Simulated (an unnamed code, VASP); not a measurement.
# One calculation of SbAs, two programs

```xyz
2
Lattice="3.8310 0.0000 0.0000 -1.9155 3.3178 0.0000 0.0000 0.0000 28.0000" Properties=species:S:1:pos:R:3 pbc="T T T"
As    0.0000    2.2118   14.7575
Sb    1.9155    1.1059   13.2425
```

Alike in both runs: functional PBE; dispersion D3(BJ); k mesh 6 × 6 × 1; occupations gaussian, width 0.1 eV; no spin polarisation.

The unnamed code relaxed the structure, and its values are those at the end. VASP's run is a single point on that final structure, the one shown.

|  | VASP | unnamed code |
| --- | --- | --- |
| version | VASP 6.6.1 | unnamed code |
| potentials or method | VASP PAW PBE potentials, release 64 (As, Sb), cutoff 400 eV | scalar-relativistic, plane waves, PAW |
| valence electrons in the cell | 10 | 30 |

```tsv
	VASP	unnamed code	unnamed code less VASP
gap on the k mesh at the Fermi level (eV)	1.44	1.43	-0.006
least direct gap on the mesh (eV)	1.79	1.81	+0.020
rms of the force components (eV/Å)	0.050	0.001	-0.0492
```

VASP's potentials hold 10 valence electrons a cell and the unnamed code's 30, so a difference there can come from the potentials and not from the codes.

Spin-orbit coupling is off throughout.

Time and hardware:

|  | unnamed code | VASP |
| --- | --- | --- |
| wall time | 35 s | not given |
| run on | 1 thread | 1 core |
| processor | Intel Xeon Platinum 8175M (Skylake/Cascade Lake) | Intel Xeon 8259CL |
| launch command | `dft run input.yaml --threads 1 --pin off --max-ram 3072MiB --backend cpu --events-out ev --progress --plain --runs-dir out` | `mpirun -np 1 vasp_std > vasp.out` |

Each time is that of a single run on a host shared with other jobs, which can slow it. The unnamed code's time covers its whole relaxation, of 7 steps. The unnamed code was a development build. These times show the scale of the cost.
